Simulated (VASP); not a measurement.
# MgO in VASP: single point with PBE+D3(BJ)

Aim: the single point of MgO with PBE+D3(BJ).

Program: VASP 6.6.1. These are calculated values, not measurements. Logs are shortened: lines on timing, memory, paths and dates and some standing lists are left out, and cuts for length are marked.

### Step 1. The cell of the first run

The cell holds a slab with vacuum, 4 atoms: a = 3.295 Å, b = 3.295 Å, c = 17.500 Å, α = 90.00°, β = 90.00°, γ = 120.00°.

### Step 2. Single point, PBE+D3(BJ) (layers slid over each other)

INCAR

```
SYSTEM = MgO
PREC = Accurate
ENCUT = 520
EDIFF = 1E-6
ISMEAR = 0
SIGMA = 0.05
LREAL = .False.
LASPH = .True.
NELM = 120
ALGO = Normal
ISIF = 2
LWAVE = .False.
LCHARG = .False.
LDIPOL = .True.
IDIPOL = 3
DIPOL = 0.5 0.5 0.377
GGA = PE
IVDW = 12
NBANDS = 16
GGA_COMPAT = .False.
NELMDL = -8
```

KPOINTS

```
Automatic mesh
0
Gamma
  9 9 1
  0 0 0
```

POSCAR

```
MgO
1.0
    3.2945171183      0.0000000000      0.0000000000
   -1.6472585592      2.8531355176      0.0000000000
    0.0000000000      0.0000000000     17.5000000000
Mg O
2 2
Direct
    0.3333333333      0.6666666667      0.2571428571
    0.6666666667      0.8333333333      0.4971428571
    0.6666666667      0.3333333333      0.2571428571
    0.3333333333      1.1666666667      0.4971428571
```

Potentials or basis: VASP PAW PBE potentials, release 64 (Mg, O).

Run with:

```bash
$ cat potpaw_PBE.64/Mg/POTCAR potpaw_PBE.64/O/POTCAR > POTCAR
$ mpirun -np 1 vasp_std > vasp.out
```

OUTCAR:

```text
SYSTEM = MgO
   PREC = Accurate
   ENCUT = 520
   EDIFF = 1E-6
   ISMEAR = 0
   LREAL = .False.
   LASPH = .True.
   NELM = 120
   ISIF = 2
   GGA = PE
   IVDW = 12
   NELMDL = -8
 IVDW          = 12

 ion  position               nearest neighbor table
   1  0.333  0.667  0.257-   3 1.90   3 1.90   3 1.90
   2  0.667  0.833  0.497-   4 1.90   4 1.90   4 1.90
   3  0.667  0.333  0.257-   1 1.90   1 1.90   1 1.90
   4  0.333  0.167  0.497-   2 1.90   2 1.90   2 1.90

  LATTYP: Found a hexagonal cell.
 ALAT       =     3.2945171183
 C/A-ratio  =     5.3118558416

  Lattice vectors:

 A1 = (   3.2945171183,   0.0000000000,   0.0000000000)
 A2 = (  -1.6472585592,   2.8531355176,   0.0000000000)
 A3 = (   0.0000000000,   0.0000000000,  17.5000000000)

Analysis of symmetry for initial positions (statically):
=====================================================================
 Subroutine PRICEL returns:
 Original cell was already a primitive cell.

 Routine SETGRP: Setting up the symmetry group for a
 hexagonal supercell.

 Subroutine GETGRP returns: Found  4 space group operations
 (whereof  2 operations were pure point group operations)
 out of a pool of 24 trial point group operations.

The static configuration has the point symmetry C_1h.
 The point group associated with its full space group is C_2h.

Analysis of symmetry for dynamics (positions and initial velocities):
=====================================================================
 Subroutine PRICEL returns:
 Original cell was already a primitive cell.

 Routine SETGRP: Setting up the symmetry group for a
 hexagonal supercell.

 Subroutine GETGRP returns: Found  4 space group operations
 (whereof  2 operations were pure point group operations)
 out of a pool of 24 trial point group operations.

The dynamic configuration has the point symmetry C_1h.
 The point group associated with its full space group is C_2h.

 Subroutine INISYM returns: Found  4 space group operations
 (whereof  2 operations are pure point group operations),
 and found     1 'primitive' translations

----------------------------------------------------------------------------------------

                                     Primitive cell

  volume of cell :     164.4948

  direct lattice vectors                    reciprocal lattice vectors
     3.294517118  0.000000000  0.000000000     0.303534620  0.175245794  0.000000000
    -1.647258559  2.853135518  0.000000000     0.000000000  0.350491589  0.000000000
     0.000000000  0.000000000 17.500000000     0.000000000  0.000000000  0.057142857

  length of vectors
     3.294517118  3.294517118 17.500000000     0.350491589  0.350491589  0.057142857

  position of ions in fractional coordinates (direct lattice)
     0.333333333  0.666666667  0.257142857
     0.666666667  0.833333333  0.497142857
     0.666666667  0.333333333  0.257142857
     0.333333333  0.166666667  0.497142857

  ion indices of the primitive-cell ions
   primitive index   ion index
                 1           1
                 2           2
                 3           3
                 4           4

----------------------------------------------------------------------------------------

 KPOINTS: Automatic mesh

Automatic generation of k-mesh.
 Grid dimensions read from file:
 generate k-points for:    9    9    1

 Generating k-lattice:

  Cartesian coordinates                     Fractional coordinates (reciprocal lattice)
     0.033726069  0.019471755  0.000000000     0.111111111 -0.000000000  0.000000000
     0.000000000  0.038943510  0.000000000     0.000000000  0.111111111  0.000000000
     0.000000000  0.000000000  0.057142857     0.000000000  0.000000000  1.000000000

  Length of vectors
     0.038943510  0.038943510  0.057142857

  Shift w.r.t. Gamma in fractional coordinates (k-lattice)
     0.000000000  0.000000000  0.000000000

 Subroutine IBZKPT returns following result:
 ===========================================

 Found     25 irreducible k-points:

 Following reciprocal coordinates:
            Coordinates               Weight
  0.000000  0.000000  0.000000      1.000000
  0.111111 -0.000000  0.000000      2.000000
  0.000000  0.111111  0.000000      4.000000
  0.222222 -0.000000  0.000000      2.000000
  0.000000  0.222222  0.000000      4.000000
  0.333333 -0.000000  0.000000      2.000000
[... 16 lines left out ...]
 -0.222222 -0.444444  0.000000      4.000000
  0.444444  0.333333  0.000000      4.000000
   k-points           NKPTS =     25   k-points in BZ     NKDIM =     25   number of bands    NBANDS=     16
   number of dos      NEDOS =    301   number of ions     NIONS =      4
   total plane-waves  NPLWV = 109760
   dimension x,y,z NGX =    28 NGY =   28 NGZ =  140
   dimension x,y,z NGXF=    56 NGYF=   56 NGZF=  280
   ions per type =               2   2
   NGX,Y,Z   is equivalent  to a cutoff of  14.13, 14.13, 13.30 a.u.
   NGXF,Y,Z  is equivalent  to a cutoff of  28.26, 28.26, 26.60 a.u.
 SYSTEM =  MgO
   PREC   = accura    normal or accurate (medium, high low for compatibility)
   ISTART =      0    job   : 0-new  1-cont  2-samecut
   ICHARG =      2    charge: 1-file 2-atom 10-const
   ISPIN  =      1    spin polarized calculation?
   LNONCOLLINEAR =      F non collinear calculations
   LSORBIT =      F    spin-orbit coupling
   LASPH  =      T    aspherical Exc in radial PAW
   ENCUT  =  520.0 eV  38.22 Ry    6.18 a.u.   6.13  6.13 32.54*2*pi/ulx,y,z
   NELM   =    120;   NELMIN=  2; NELMDL= -8     # of ELM steps
   EDIFF  = 0.1E-05   stopping-criterion for ELM
   LREAL  =      F    real-space projection
   EDIFFG = 0.1E-04   stopping-criterion for IOM
   NSW    =      0    number of steps for IOM
   IBRION =     -1    ionic relax: 0-MD 1-quasi-New 2-CG
   NFREE  =      0    steps in history (QN), initial steepest desc. (CG)
   ISIF   =      2    stress and relaxation
   ISYM   =      2    0-nonsym 1-usesym 2-fastsym
   POTIM  = 0.5000    time-step for ionic-motion
   TEBEG  =    0.0;   TEEND  =   0.0 temperature during run
   PSTRESS=    0.0 pullay stress
   NELECT =      16.0000    total number of electrons
   NUPDOWN=      -1.0000    fix difference up-down
   EMIN   =  10.00;   EMAX   =-10.00  energy-range for DOS
   EFERMI =   0.00;   METHOD = LEGACY
   ISMEAR =     0;   SIGMA  =   0.05  broadening in eV -4-tet -1-fermi 0-gaus
   EFERMI_NEDOS =   21; number of points for ismear=-14 and -15
   IALGO  =     38    algorithm
   IMIX   =      4    mixing-type and parameters
     AMIX     =   0.40;   BMIX     =  1.00
     AMIX_MAG =   1.60;   BMIX_MAG =  1.00
  volume/ion in A,a.u.               =      41.12       277.52
  Fermi-wavevector in a.u.,A,eV,Ry     =   0.752889  1.422753  7.712344  0.566841
  Thomas-Fermi vector in A             =   1.850203
   LORBIT       =      0    0 simple, 1 ext, 2 COOP (PROOUT), +10 PAW based schemes
   GGA     = PE    functional components
   LHFCALC =     F    Hartree Fock is set to
   AEXX    =    0.0000 exact exchange contribution
   IVDW    =    12    specifies the selected vdW correction
   LEPSILON=     F    determine dielectric tensor
   LRPA    =     F    only Hartree local field effects (RPA)
 non-spin polarized calculation
 Gauss-broadening in eV      SIGMA  =   0.05
  energy-cutoff  :      520.00
  volume of cell :      164.49
 maximum number of plane-waves:      4470
 NGX is ok and might be reduce to    28
   NGX = 13   NGY = 13   NGZ = 65

 dipolmoment           0.000000      0.000000     -0.000005 electrons x Angstroem

 number of electron      15.9999996 magnetization

 dipolmoment           0.000000      0.000000      0.000000 electrons x Angstroem

 Free energy of the ion-electron system (eV)
  ---------------------------------------------------
  ext. energy  EPLUGINS =         0.00000000
  ---------------------------------------------------
  free energy    TOTEN  =       -21.96865577 eV

  energy without entropy =      -21.96865577  energy(sigma->0) =      -21.96865577

 E-fermi :  -3.3725     XC(G=0):  -3.8470

 val. band max:       -3.6100350611   @ k =   0.3333   0.3333   0.0000
 cond. band min:      -0.6571422089   @ k =   0.0000   0.0000   0.0000
 fundamental gap:      2.9528928521
 Fermi energy:        -3.3725450113

 k-point     1 :       0.0000    0.0000    0.0000
  band No.  band energies     occupation
      1     -19.0166      2.00000
      2     -19.0041      2.00000
      3      -4.8419      2.00000
      4      -4.4129      2.00000
      5      -3.9927      2.00000
      6      -3.9889      2.00000
[... 8 lines left out ...]
     15       4.9040      0.00000
     16       7.6449      0.00000

 k-point     2 :       0.1111   -0.0000    0.0000
  band No.  band energies     occupation
      1     -18.9702      2.00000
      2     -18.9583      2.00000
      3      -4.7467      2.00000
      4      -4.3718      2.00000
      5      -4.3168      2.00000
      6      -4.2627      2.00000
[... 8 lines left out ...]
     15       5.1237      0.00000
     16       7.8367      0.00000

 k-point     3 :       0.0000    0.1111    0.0000
  band No.  band energies     occupation
      1     -18.9702      2.00000
      2     -18.9583      2.00000
      3      -4.7468      2.00000
      4      -4.3694      2.00000
      5      -4.3228      2.00000
      6      -4.2635      2.00000
[... 8 lines left out ...]
     15       5.1215      0.00000
     16       7.8493      0.00000

 k-point     4 :       0.2222   -0.0000    0.0000
  band No.  band energies     occupation
      1     -18.8501      2.00000
      2     -18.8401      2.00000
      3      -5.0064      2.00000
      4      -4.9578      2.00000
      5      -4.4587      2.00000
      6      -4.1257      2.00000
[... 8 lines left out ...]
     15       5.7399      0.00000
     16       7.7791      0.00000

 k-point     5 :       0.0000    0.2222    0.0000
  band No.  band energies     occupation
      1     -18.8501      2.00000
      2     -18.8400      2.00000
      3      -5.0151      2.00000
      4      -4.9540      2.00000
      5      -4.4599      2.00000
      6      -4.1246      2.00000
[... 8 lines left out ...]
     15       5.7209      0.00000
     16       7.9590      0.00000

 k-point     6 :       0.3333   -0.0000    0.0000
  band No.  band energies     occupation
      1     -18.7090      2.00000
      2     -18.7017      2.00000
      3      -5.6074      2.00000
      4      -5.5649      2.00000
      5      -4.1687      2.00000
      6      -4.1575      2.00000
[... 8 lines left out ...]
     15       6.4046      0.00000
     16       6.6388      0.00000
[... 267 lines left out ...]
 k-point    21 :      -0.2222    0.4444    0.0000
  band No.  band energies     occupation
      1     -18.6472      2.00000
      2     -18.6400      2.00000
      3      -5.6034      2.00000
      4      -5.5442      2.00000
      5      -4.5373      2.00000
      6      -4.5292      2.00000
[... 8 lines left out ...]
     15       6.6893      0.00000
     16       6.9211      0.00000

 k-point    22 :       0.3333    0.2222    0.0000
  band No.  band energies     occupation
      1     -18.5745      2.00000
      2     -18.5697      2.00000
      3      -5.6662      2.00000
      4      -5.6315      2.00000
      5      -4.8183      2.00000
      6      -4.7864      2.00000
[... 8 lines left out ...]
     15       6.3637      0.00000
     16       6.6993      0.00000

 k-point    23 :      -0.2222   -0.4444    0.0000
  band No.  band energies     occupation
      1     -18.5749      2.00000
      2     -18.5691      2.00000
      3      -5.6793      2.00000
      4      -5.6264      2.00000
      5      -4.8079      2.00000
      6      -4.7907      2.00000
[... 8 lines left out ...]
     15       6.4981      0.00000
     16       6.8069      0.00000

 k-point    24 :       0.4444    0.3333    0.0000
  band No.  band energies     occupation
      1     -18.5747      2.00000
      2     -18.5693      2.00000
      3      -5.6771      2.00000
      4      -5.6250      2.00000
      5      -4.8139      2.00000
      6      -4.7876      2.00000
[... 8 lines left out ...]
     15       6.4781      0.00000
     16       6.7350      0.00000

 [... further k-points ...]

------------------------ aborting loop because EDIFF is reached ----------------------------------------

 vacuum level on the upper side and lower side of the slab       (xc-potential included)        -0.040        -0.035

 Edisp (eV)   -0.41633

 E8    (eV) :    -0.1676

  FORCE on cell =-STRESS in cart. coord.  units (eV):
  Direction    XX          YY          ZZ          XY          YZ          ZX
  --------------------------------------------------------------------------------------
  -------------------------------------------------------------------------------------
  Total      -0.13747    -0.20530    -0.33190     0.05874     0.00505     0.00875
  in kB      -1.33896    -1.99963    -3.23271     0.57216     0.04919     0.08520
  external pressure =       -2.19 kB  Pullay stress =        0.00 kB

 VOLUME and BASIS-vectors are now :
 -----------------------------------------------------------------------------
  energy-cutoff  :      520.00
  volume of cell :      164.49
      direct lattice vectors                 reciprocal lattice vectors
     3.294517118  0.000000000  0.000000000     0.303534620  0.175245794  0.000000000
    -1.647258559  2.853135518  0.000000000     0.000000000  0.350491589  0.000000000
     0.000000000  0.000000000 17.500000000     0.000000000  0.000000000  0.057142857

 POSITION                                       TOTAL-FORCE (eV/Angst)
 -----------------------------------------------------------------------------------
     -0.00000      1.90209      4.50000        -0.010279     -0.005935      0.069274
      0.82363      2.37761      8.70000         0.010279      0.005935     -0.069274
      1.64726      0.95105      4.50000         0.008200      0.004734     -0.002195
      0.82363      0.47552      8.70000        -0.008200     -0.004734      0.002195
 -----------------------------------------------------------------------------------
    total drift:                               -0.000000      0.000000     -0.000038

  FREE ENERGIE OF THE ION-ELECTRON SYSTEM (eV)
  ---------------------------------------------------
  free  energy   TOTEN  =       -22.3849846018 eV

  energy  without entropy=      -22.3849846018  energy(sigma->0) =      -22.38498460

 vacuum level on the upper side and lower side of the slab         1.861         1.861
```

Wall time 2.6 min (1 thread of Intel Xeon (Emerald Rapids), shared host); peak memory 0.34 GiB.

Results:

```
Free energy                : -22.3850 eV
Largest force              : 0.070 eV/Å
Band gap on the k mesh     : 2.95 eV (least direct gap 3.33 eV)
Dispersion energy per atom : -0.104 eV
```

Forces in eV/Å, atoms in the order of the input:
```
Mg  -0.010 -0.006  0.069
Mg   0.010  0.006 -0.069
O    0.008  0.005 -0.002
O   -0.008 -0.005  0.002
```

Levels at points of the mesh, in eV from the valence-band top:
```csv
k point,band 5,band 6,band 7,band 8,band 9,band 10,band 11,band 12
"(0.00, 0.00, 0.00)",-0.38,-0.38,-0.38,-0.38,2.95,4.00,5.07,6.26
```

Caveat: the cell differs from its parent crystal (layers slid over each other).
